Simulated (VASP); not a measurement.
# SnSe (F-43m) in VASP: further runs

Runs on SnSe. Level: r2SCAN. Tasks: single point.

Program: VASP 6.6.1. These are calculated values, not measurements. Logs are shortened: lines on timing, memory, paths and dates and some standing lists are left out, and cuts for length are marked.

**1. The cell of the first run**

It takes space group F-43m (No. 216, cubic). The conventional cell has a = 6.660 Å, b = 6.660 Å, c = 6.660 Å, α = 90.00°, β = 90.00°, γ = 90.00°. Sn (site symmetry -43m) has 4 Se at 2.88 Å within 3.8 Å. Se (site symmetry -43m) has 4 Sn at 2.88 Å within 3.8 Å.

**2. Single point, r2SCAN (36.93 Å³/atom)**

POSCAR reads:

```
SnSe
1.0
    0.0000000000      3.3300023258      3.3300023258
    3.3300023258      0.0000000000      3.3300023258
    3.3300023258      3.3300023258      0.0000000000
Sn Se
1 1
Direct
    0.0000000000      0.0000000000      0.0000000000
    0.2500000000      0.2500000000      0.2500000000
```

INCAR.step1 reads:

```
PREC = Accurate
ENCUT = 520
ISMEAR = -1
SIGMA = 0.02
LREAL = F
LASPH = T
NELM = 60
NBANDS = 17
GGA = PE
ALGO = Normal
EDIFF = 1E-4
LWAVE = T
LCHARG = F
```

INCAR.step2 reads:

```
PREC = Accurate
ENCUT = 520
EDIFF = 1E-7
ISMEAR = -1
SIGMA = 0.02
LREAL = F
LASPH = T
NELM = 60
ALGO = Normal
ISIF = 2
LWAVE = F
LCHARG = T
METAGGA = R2SCAN
LMIXTAU = T
LELF = T
LVHAR = T
NBANDS = 17
ISTART = 1
```

KPOINTS reads:

```
regular mesh
0
Gamma
  6 6 6
```

Potentials or basis: VASP PAW PBE potentials, release 64 (Sn_d, Se).

Launch:

```console
$ cat potpaw_PBE.64/Sn_d/POTCAR potpaw_PBE.64/Se/POTCAR > POTCAR
$ cp INCAR.step1 INCAR
$ mpirun -np 1 vasp_std > vasp.out
$ cp INCAR.step2 INCAR
$ mpirun -np 1 vasp_std > vasp.out
```

OUTCAR:

```text
PREC = Accurate
   ENCUT = 520
   EDIFF = 1E-7
   ISMEAR = -1
   LREAL = F
   LASPH = T
   NELM = 60
   ISIF = 2
   METAGGA = R2SCAN
   ISTART = 1

 ion  position               nearest neighbor table
   1  0.000  0.000  0.000-   2 2.88   2 2.88   2 2.88   2 2.88
   2  0.250  0.250  0.250-   1 2.88   1 2.88   1 2.88   1 2.88

  LATTYP: Found a face centered cubic cell.
 ALAT       =     6.6600046516

  Lattice vectors:

 A1 = (   0.0000000000,   3.3300023258,   3.3300023258)
 A2 = (   3.3300023258,   0.0000000000,   3.3300023258)
 A3 = (   3.3300023258,   3.3300023258,   0.0000000000)

Analysis of symmetry for initial positions (statically):
=====================================================================
 Subroutine PRICEL returns:
 Original cell was already a primitive cell.

 Routine SETGRP: Setting up the symmetry group for a
 face centered cubic supercell.

 Subroutine GETGRP returns: Found 24 space group operations
 (whereof 24 operations were pure point group operations)
 out of a pool of 48 trial point group operations.

The static configuration has the point symmetry T_d .

Analysis of symmetry for dynamics (positions and initial velocities):
=====================================================================
 Subroutine PRICEL returns:
 Original cell was already a primitive cell.

 Routine SETGRP: Setting up the symmetry group for a
 face centered cubic supercell.

 Subroutine GETGRP returns: Found 24 space group operations
 (whereof 24 operations were pure point group operations)
 out of a pool of 48 trial point group operations.

The dynamic configuration has the point symmetry T_d .

 Subroutine INISYM returns: Found 24 space group operations
 (whereof 24 operations are pure point group operations),
 and found     1 'primitive' translations

----------------------------------------------------------------------------------------

                                     Primitive cell

  volume of cell :      73.8522

  direct lattice vectors                    reciprocal lattice vectors
     0.000000000  3.330002326  3.330002326    -0.150150045  0.150150045  0.150150045
     3.330002326  0.000000000  3.330002326     0.150150045 -0.150150045  0.150150045
     3.330002326  3.330002326  0.000000000     0.150150045  0.150150045 -0.150150045

  length of vectors
     4.709334452  4.709334452  4.709334452     0.260067507  0.260067507  0.260067507

  position of ions in fractional coordinates (direct lattice)
[... 68 lines left out ...]
   ENCUT  =  520.0 eV  38.22 Ry    6.18 a.u.   8.76  8.76  8.76*2*pi/ulx,y,z
   NELM   =     60;   NELMIN=  2; NELMDL=  0     # of ELM steps
   EDIFF  = 0.1E-06   stopping-criterion for ELM
   LREAL  =      F    real-space projection
   EDIFFG = 0.1E-05   stopping-criterion for IOM
   NSW    =      0    number of steps for IOM
   IBRION =     -1    ionic relax: 0-MD 1-quasi-New 2-CG
   NFREE  =      0    steps in history (QN), initial steepest desc. (CG)
   ISIF   =      2    stress and relaxation
   ISYM   =      2    0-nonsym 1-usesym 2-fastsym
   POTIM  = 0.5000    time-step for ionic-motion
   TEBEG  =    0.0;   TEEND  =   0.0 temperature during run
   PSTRESS=    0.0 pullay stress
   NELECT =      20.0000    total number of electrons
   NUPDOWN=      -1.0000    fix difference up-down
   EMIN   =  10.00;   EMAX   =-10.00  energy-range for DOS
   EFERMI =   0.00;   METHOD = LEGACY
   ISMEAR =    -1;   SIGMA  =   0.02  broadening in eV -4-tet -1-fermi 0-gaus
   EFERMI_NEDOS =   21; number of points for ismear=-14 and -15
   IALGO  =     38    algorithm
   IMIX   =      4    mixing-type and parameters
     AMIX     =   0.40;   BMIX     =  1.00
     AMIX_MAG =   1.60;   BMIX_MAG =  1.00
  volume/ion in A,a.u.               =      36.93       249.19
  Fermi-wavevector in a.u.,A,eV,Ry     =   1.059165  2.001532 15.263431  1.121831
  Thomas-Fermi vector in A             =   2.194501
   LORBIT       =      0    0 simple, 1 ext, 2 COOP (PROOUT), +10 PAW based schemes
   METAGGA = R2SCAN    functional components
   LHFCALC =     F    Hartree Fock is set to
   AEXX    =    0.0000 exact exchange contribution
   IVDW    =     0    specifies the selected vdW correction
   LEPSILON=     F    determine dielectric tensor
   LRPA    =     F    only Hartree local field effects (RPA)
 non-spin polarized calculation
  energy-cutoff  :      520.00
  volume of cell :       73.85
 maximum number of plane-waves:      2012
   NGX = 17   NGY = 17   NGZ = 17

 number of electron      20.0000003 magnetization

 Free energy of the ion-electron system (eV)
  ---------------------------------------------------
  ext. energy  EPLUGINS =         0.00000000
  ---------------------------------------------------
  free energy    TOTEN  =       -39.28159754 eV

  energy without entropy =      -39.28122696  energy(sigma->0) =      -39.28141225

 E-fermi :   3.1252     XC(G=0):  -8.5106

 val. band max:        3.0472038724   @ k =  -0.3333   0.5000   0.1667
 cond. band min:       3.1742168135   @ k =   0.5000   0.5000   0.0000
 fundamental gap:      0.1270129411
 Fermi energy:         3.1251994041

 k-point     1 :       0.0000    0.0000    0.0000
  band No.  band energies     occupation
      1     -19.3552      2.00000
      2     -19.3552      2.00000
      3     -19.3552      2.00000
      4     -19.3342      2.00000
      5     -19.3342      2.00000
      6     -10.9240      2.00000
[... 297 lines left out ...]
      4     -19.3357      2.00000
      5     -19.3323      2.00000
      6     -10.1969      2.00000
[... 9 lines left out ...]
     16      12.4999      0.00000
     17      12.6413      0.00000

------------------------ aborting loop because EDIFF is reached ----------------------------------------

  FORCE on cell =-STRESS in cart. coord.  units (eV):
  Direction    XX          YY          ZZ          XY          YZ          ZX
  --------------------------------------------------------------------------------------
  -------------------------------------------------------------------------------------
  Total        0.4959691      0.4959691      0.4959691      0.0000000      0.0000000     -0.0000000
  in kB       10.7597357     10.7597357     10.7597357      0.0000000      0.0000000     -0.0000000
  external PRESSURE =      10.7597357 kB  Pullay stress =       0.0000000 kB

 VOLUME and BASIS-vectors are now :
 -----------------------------------------------------------------------------
  energy-cutoff  :      520.00
  volume of cell :       73.85
      direct lattice vectors                 reciprocal lattice vectors
     0.000000000  3.330002326  3.330002326    -0.150150045  0.150150045  0.150150045
     3.330002326  0.000000000  3.330002326     0.150150045 -0.150150045  0.150150045
     3.330002326  3.330002326  0.000000000     0.150150045  0.150150045 -0.150150045

 POSITION                                       TOTAL-FORCE (eV/Angst)
 -----------------------------------------------------------------------------------
      0.00000      0.00000      0.00000        -0.000000     -0.000000     -0.000000
      1.66500      1.66500      1.66500         0.000000      0.000000      0.000000
 -----------------------------------------------------------------------------------
    total drift:                                0.000002      0.000002      0.000002

  FREE ENERGIE OF THE ION-ELECTRON SYSTEM (eV)
  ---------------------------------------------------
  free  energy   TOTEN  =       -39.2815975377 eV

  energy  without entropy=      -39.2812269585  energy(sigma->0) =      -39.28141225
```

Run time: 48 s. Hardware: 1 thread of Intel Xeon 6975P-C (Granite Rapids), shared host; peak memory 0.21 GiB.

What came out:

```
Free energy            : -39.2816 eV
Pressure               : 1.1 GPa
Band gap on the k mesh : 0.13 eV (least direct gap 0.68 eV)
```

Levels at points of the mesh, in eV from the valence-band top:
```csv
k point,band 8,band 9,band 10,band 11,band 12,band 13
"(0.00, 0.00, 0.00)",-2.49,-2.49,-2.49,1.68,1.68,1.68
"(0.50, 0.00, 0.00)",-3.04,-3.04,-2.15,2.49,2.49,3.72
"(0.50, 0.50, 0.00)",-3.78,-3.78,-0.55,0.13,4.84,4.84
```

Caveat: the structure was generated, so it needn't be the stable form of SnSe; semilocal functionals underestimate gaps, and a narrow one can read as zero; the PAW data sets were made with another functional, which shifts forces and pressure a little; spin-orbit coupling is left out, which moves the levels of the heavy elements. A k mesh can miss the band edges.

**3. Single point, r2SCAN**

This run uses another cell than the first one, of 38.07 Å³/atom.

POSCAR reads:

```
SnSe
1.0
    0.0000000000      3.3639842884      3.3639842884
    3.3639842884      0.0000000000      3.3639842884
    3.3639842884      3.3639842884      0.0000000000
Sn Se
1 1
Direct
    0.0000000000      0.0000000000      0.0000000000
    0.2500000000      0.2500000000      0.2500000000
```

INCAR.step1 reads:

```
  PREC = Accurate
  ENCUT = 520
  ISMEAR = -1
  SIGMA = 0.02
  LREAL = F
  LASPH = T
  NELM = 100
  NBANDS = 17
  GGA = PE
  ALGO = Normal
  EDIFF = 1E-4
  LWAVE = T
  LCHARG = F
```

INCAR.step2 reads:

```
  PREC = Accurate
  ENCUT = 520
  EDIFF = 1E-6
  ISMEAR = -1
  SIGMA = 0.02
  LREAL = F
  LASPH = T
  NELM = 100
  ALGO = Normal
  ISIF = 2
  LWAVE = F
  LCHARG = F
  METAGGA = R2SCAN
  LMIXTAU = T
  NBANDS = 17
  ISTART = 1
```

KPOINTS reads:

```
Automatic mesh
0
Gamma
  6 6 6
```

Potentials or basis: VASP PAW PBE potentials, release 64 (Sn_d, Se).

Launch:

```console
$ cat potpaw_PBE.64/Sn_d/POTCAR potpaw_PBE.64/Se/POTCAR > POTCAR
$ cp INCAR.step1 INCAR
$ mpirun -np 1 vasp_std > vasp.out
$ cp INCAR.step2 INCAR
$ mpirun -np 1 vasp_std > vasp.out
```

It took 42 s on 1 thread of Intel Xeon 6975P-C (Granite Rapids), shared host; peak memory 0.21 GiB.

It converged, with:

```yaml
Free_energy: -39.2895 eV
Pressure: 0.0 GPa
Band_gap_on_the_k_mesh: 0.22 eV (least direct gap 0.74 eV)
```

Levels at points of the mesh, in eV from the valence-band top:
| k point | band 6 | band 7 | band 8 | band 9 | band 10 | band 11 | band 12 | band 13 | band 14 | band 15 |
| --- | --- | --- | --- | --- | --- | --- | --- | --- | --- | --- |
| (0.00, 0.00, 0.00) | -13.76 | -5.22 | -2.36 | -2.36 | -2.36 | 1.73 | 1.73 | 1.73 | 5.13 | 7.99 |
| (0.50, 0.00, 0.00) | -13.26 | -7.32 | -2.89 | -2.89 | -2.09 | 2.52 | 2.52 | 3.66 | 6.70 | 7.82 |
| (0.50, 0.50, 0.00) | -13.09 | -7.61 | -3.60 | -3.60 | -0.51 | 0.22 | 4.75 | 4.75 | 5.97 | 7.78 |

Caveat: the structure was generated, so it needn't be the stable form of SnSe; semilocal functionals underestimate gaps, and a narrow one can read as zero; the PAW data sets were made with another functional, which shifts forces and pressure a little; spin-orbit coupling is left out, which moves the levels of the heavy elements.

**4. Single point, r2SCAN**

This run uses another cell than the first one, of 38.07 Å³/atom.

POSCAR is that of step 3.

INCAR.step1 reads:

```
SYSTEM = SnSe
  PREC = Accurate
  ENCUT = 520
  ISMEAR = -1
  SIGMA = 0.02
  LREAL = .False.
  LASPH = .True.
  NELM = 100
  NBANDS = 17
  GGA = PE
  ALGO = Normal
  EDIFF = 1E-4
  LWAVE = .True.
  LCHARG = .False.
```

INCAR.step2 reads:

```
SYSTEM = SnSe
  PREC = Accurate
  ENCUT = 520
  EDIFF = 1E-6
  ISMEAR = -1
  SIGMA = 0.02
  LREAL = .False.
  LASPH = .True.
  NELM = 100
  ALGO = Normal
  ISIF = 2
  LWAVE = .False.
  LCHARG = .False.
  METAGGA = R2SCAN
  LMIXTAU = .True.
  NBANDS = 17
  ISTART = 1
```

KPOINTS reads:

```
Automatic mesh
0
Gamma
  6 6 6
  0 0 0
```

Launch:

```console
$ cat potpaw_PBE.64/Sn_d/POTCAR potpaw_PBE.64/Se/POTCAR > POTCAR
$ cp INCAR.step1 INCAR
$ mpirun -np 1 vasp_std > vasp.out
$ cp INCAR.step2 INCAR
$ mpirun -np 1 vasp_std > vasp.out
```

Run time: 42 s. Hardware: 1 thread of Intel Xeon 6975P-C (Granite Rapids), shared host; peak memory 0.22 GiB.

It converged, with:

| Item | Value |
| --- | --- |
| Free energy | -39.2895 eV |
| Pressure | 0.0 GPa |
| Band gap on the k mesh | 0.22 eV (least direct gap 0.74 eV) |

Levels at points of the mesh, in eV from the valence-band top:
```tsv
k point	band 6	band 7	band 8	band 9	band 10	band 11	band 12	band 13	band 14	band 15
(0.00, 0.00, 0.00)	-13.76	-5.22	-2.36	-2.36	-2.36	1.73	1.73	1.73	5.13	7.99
(0.50, 0.00, 0.00)	-13.26	-7.32	-2.89	-2.89	-2.09	2.52	2.52	3.66	6.70	7.82
(0.50, 0.50, 0.00)	-13.09	-7.61	-3.60	-3.60	-0.51	0.22	4.75	4.75	5.97	7.78
```

Caveat: the structure was generated, so it needn't be the stable form of SnSe; semilocal functionals underestimate gaps, and a narrow one can read as zero; the PAW data sets were made with another functional, which shifts forces and pressure a little; spin-orbit coupling is left out, which moves the levels of the heavy elements.

**5. Single point, r2SCAN (39.21 Å³/atom)**

This run uses another cell than the first one, of 39.21 Å³/atom.

POSCAR reads:

```
SnSe
1.0
    0.0000000000      3.3972932298      3.3972932298
    3.3972932298      0.0000000000      3.3972932298
    3.3972932298      3.3972932298      0.0000000000
Sn Se
1 1
Direct
    0.0000000000      0.0000000000      0.0000000000
    0.2500000000      0.2500000000      0.2500000000
```

INCAR.step1 reads:

```
  ALGO = Normal
  EDIFF = 1E-4
  ENCUT = 520
  GGA = PE
  ISMEAR = -1
  LASPH = True
  LCHARG = False
  LREAL = False
  LWAVE = True
  NBANDS = 17
  NELM = 60
  PREC = Accurate
  SIGMA = 0.02
```

INCAR.step2 reads:

```
  ALGO = Normal
  EDIFF = 1E-6
  ENCUT = 520
  ISIF = 2
  ISMEAR = -1
  ISTART = 1
  LASPH = True
  LCHARG = True
  LELF = True
  LMIXTAU = True
  LREAL = False
  LVHAR = True
  LWAVE = False
  METAGGA = R2SCAN
  NBANDS = 17
  NELM = 60
  PREC = Accurate
  SIGMA = 0.02
```

KPOINTS reads:

```
k-points
0
Gamma
  6 6 6
```

Launch:

```console
$ cat potpaw_PBE.64/Sn_d/POTCAR potpaw_PBE.64/Se/POTCAR > POTCAR
$ cp INCAR.step1 INCAR
$ mpirun -np 1 vasp_std > vasp.out
$ cp INCAR.step2 INCAR
$ mpirun -np 1 vasp_std > vasp.out
```

Wall time 45 s (1 thread of Intel Xeon 6975P-C (Granite Rapids), shared host); peak memory 0.21 GiB.

Results (log left out):

| Quantity | Value |
| --- | --- |
| Free energy | -39.2830 eV |
| Pressure | -1.0 GPa |
| Band gap on the k mesh | 0.31 eV (least direct gap 0.79 eV) |

Levels at points of the mesh, in eV from the valence-band top:
| k point | band 7 | band 8 | band 9 | band 10 | band 11 | band 12 | band 13 | band 14 |
| --- | --- | --- | --- | --- | --- | --- | --- | --- |
| (0.00, 0.00, 0.00) | -5.26 | -2.24 | -2.24 | -2.24 | 1.77 | 1.77 | 1.77 | 5.13 |
| (0.50, 0.00, 0.00) | -7.19 | -2.75 | -2.75 | -2.02 | 2.54 | 2.54 | 3.60 | 6.71 |
| (0.50, 0.50, 0.00) | -7.47 | -3.43 | -3.43 | -0.48 | 0.31 | 4.65 | 4.65 | 5.97 |

Caveat: the structure was generated, so it needn't be the stable form of SnSe; semilocal functionals underestimate gaps, and a narrow one can read as zero; the PAW data sets were made with another functional, which shifts forces and pressure a little; spin-orbit coupling is left out, which moves the levels of the heavy elements.

**6. Single point, r2SCAN (40.35 Å³/atom)**

This run uses another cell than the first one, of 40.35 Å³/atom.

POSCAR reads:

```
SnSe
1.0
    0.0000000000      3.4299615149      3.4299615149
    3.4299615149      0.0000000000      3.4299615149
    3.4299615149      3.4299615149      0.0000000000
Sn Se
1 1
Direct
    0.0000000000      0.0000000000      0.0000000000
    0.2500000000      0.2500000000      0.2500000000
```

INCAR.step1 reads:

```
ALGO     = Normal         # electronic algorithm
EDIFF    = 1E-4           # SCF threshold, eV
ENCUT    = 520            # plane-wave cutoff, eV
GGA      = PE             # functional
ISMEAR   = -1             # smearing method
LASPH    = True           # aspherical terms in the spheres
LCHARG   = False          # write CHGCAR
LREAL    = False          # projectors in reciprocal space
LWAVE    = True           # write WAVECAR
NBANDS   = 17             # bands
NELM     = 100            # most SCF steps
PREC     = Accurate       # precision mode
SIGMA    = 0.02           # smearing width, eV
```

INCAR.step2 reads:

```
ALGO     = Normal         # electronic algorithm
EDIFF    = 1E-7           # SCF threshold, eV
ENCUT    = 520            # plane-wave cutoff, eV
ISIF     = 2              # what is computed and relaxed
ISMEAR   = -1             # smearing method
ISTART   = 1            
LASPH    = True           # aspherical terms in the spheres
LCHARG   = False          # write CHGCAR
LMIXTAU  = True         
LREAL    = False          # projectors in reciprocal space
LWAVE    = False          # write WAVECAR
METAGGA  = R2SCAN         # meta-GGA
NBANDS   = 17             # bands
NELM     = 100            # most SCF steps
PREC     = Accurate       # precision mode
SIGMA    = 0.02           # smearing width, eV
```

KPOINTS is that of step 5.

Potentials or basis: VASP PAW PBE potentials, release 64 (Sn_d, Se).

Launch:

```console
$ cat potpaw_PBE.64/Sn_d/POTCAR potpaw_PBE.64/Se/POTCAR > POTCAR
$ cp INCAR.step1 INCAR
$ mpirun -np 1 vasp_std > vasp.out
$ cp INCAR.step2 INCAR
$ mpirun -np 1 vasp_std > vasp.out
```

Run time: 49 s. Hardware: 1 thread of Intel Xeon 6975P-C (Granite Rapids), shared host; peak memory 0.21 GiB.

Results (log left out):

```
Free energy            : -39.2638 eV
Pressure               : -1.8 GPa
Band gap on the k mesh : 0.39 eV (least direct gap 0.84 eV)
```

Levels at points of the mesh, in eV from the valence-band top:
| k point | band 7 | band 8 | band 9 | band 10 | band 11 | band 12 | band 13 | band 14 |
| --- | --- | --- | --- | --- | --- | --- | --- | --- |
| (0.00, 0.00, 0.00) | -5.30 | -2.13 | -2.13 | -2.13 | 1.81 | 1.81 | 1.81 | 5.12 |
| (0.50, 0.00, 0.00) | -7.07 | -2.62 | -2.62 | -1.96 | 2.57 | 2.57 | 3.54 | 6.71 |
| (0.50, 0.50, 0.00) | -7.34 | -3.28 | -3.28 | -0.45 | 0.39 | 4.56 | 4.56 | 5.98 |

Caveat: the structure was generated, so it needn't be the stable form of SnSe; semilocal functionals underestimate gaps, and a narrow one can read as zero; the PAW data sets were made with another functional, which shifts forces and pressure a little; spin-orbit coupling is left out, which moves the levels of the heavy elements. A k mesh can miss the band edges.

**7. Overview**

| cell | gap on the mesh (eV) | pressure (GPa) |
| --- | --- | --- |
| a = 4.709 Å, angles 60.0°, 2 atoms | 0.13 | 1.1 |
| a = 4.757 Å, angles 60.0°, 2 atoms | 0.22 | 0.0 |
| a = 4.804 Å, angles 60.0°, 2 atoms | 0.31 | -1.0 |
| a = 4.851 Å, angles 60.0°, 2 atoms | 0.39 | -1.8 |

Alike in all rows: task single point; level r2SCAN; potentials or basis VASP PAW PBE potentials, release 64 (Sn_d, Se); no spin polarisation; k mesh 6 × 6 × 6; cutoff (eV) 520; smearing fermi-dirac 0.02 eV.

Caveats: the structure was generated, so it needn't be the stable form of SnSe; semilocal functionals underestimate gaps, and a narrow one can read as zero; the PAW data sets were made with another functional, which shifts forces and pressure a little; spin-orbit coupling is left out, which moves the levels of the heavy elements.

Absolute energies hang on the potentials; compare differences alone.
